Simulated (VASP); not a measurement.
Here is a VASP 6.6.1 calculation.

The input INCAR:

```
SYSTEM = FeCo
PREC = Accurate
ENCUT = 600
EDIFF = 1E-8
ISMEAR = -1
SIGMA = 0.05
LREAL = .FALSE.
LASPH = .TRUE.
NELM = 200
ALGO = Normal
ISIF = 3
LWAVE = .FALSE.
LCHARG = .FALSE.
ISPIN = 2
MAGMOM = 2.7 1.8
LORBIT = 11
LMAXMIX = 4
GGA = PS
NBANDS = 20
IBRION = 6
NFREE = 2
POTIM = 0.015
NSW = 1
GGA_COMPAT = .FALSE.
KPAR = 4
```

File KPOINTS:

```
regular mesh
0
G
  16 16 16
  0 0 0
```

Contents of POSCAR:

```
FeCo
1.0
    2.7623995721      0.0000000000      0.0000000000
    0.0000000000      2.7623995721      0.0000000000
    0.0000000000      0.0000000000      2.7623995721
Fe Co
1 1
Direct
    0.5000000000      0.5000000000      0.5000000000
    0.0000000000      0.0000000000      0.0000000000
```

Potentials or basis: VASP PAW PBE potentials, release 64 (Fe, Co).

The run is started by

```bash
$ cat potpaw_PBE.64/Fe/POTCAR potpaw_PBE.64/Co/POTCAR > POTCAR
$ mpirun -np 4 vasp_std > vasp.out
```

Question: Estimate the elastic constants C11, C12, C44.

Answer: 347, 223, 166 GPa.

Question: What does it give for the Voigt bulk modulus?

Answer: 264 GPa.

Question: Estimate the net moment.

Answer: 4.38 μB per cell.

Question: What does it give for the highest phonon frequency at Γ?

Answer: 266 cm⁻¹.

Elastic tensor in Voigt notation (GPa, in the Cartesian axes of the cell as first typed):
```
347 223 223   0   0   0
223 347 223   0   0   0
223 223 347   0   0   0
  0   0   0 166   0   0
  0   0   0   0 166   0
  0   0   0   0   0 166
```

Pressure term: the cell is under a pressure of 9.2 GPa, the mean of the first three numbers on the first "in kB" line of OUTCAR. By convention, VASP's IBRION = 6 tables give the curvature of the energy in logarithmic strain, while the moduli and stability follow from the slopes of stress against strain. In a stressed cell the two differ by the pressure in the nine constants of the upper-left block (C11, C12, …, C33). So 9.2 GPa was added to those nine, and the others, such as C44, are unchanged. That makes C11 347 GPa in place of 338, and the Voigt bulk modulus 264 GPa in place of 255.

Caveat: the cell is under stress, which shifts elastic constants; the PAW data sets were made with another functional, which shifts forces and pressure a little.

Run time: the PBEsol elastic-constant run behind this (2 atoms in its input) took 24 min of wall time on 4 MPI ranks of AMD EPYC 9R45 (Zen 5). The host was shared with other jobs.
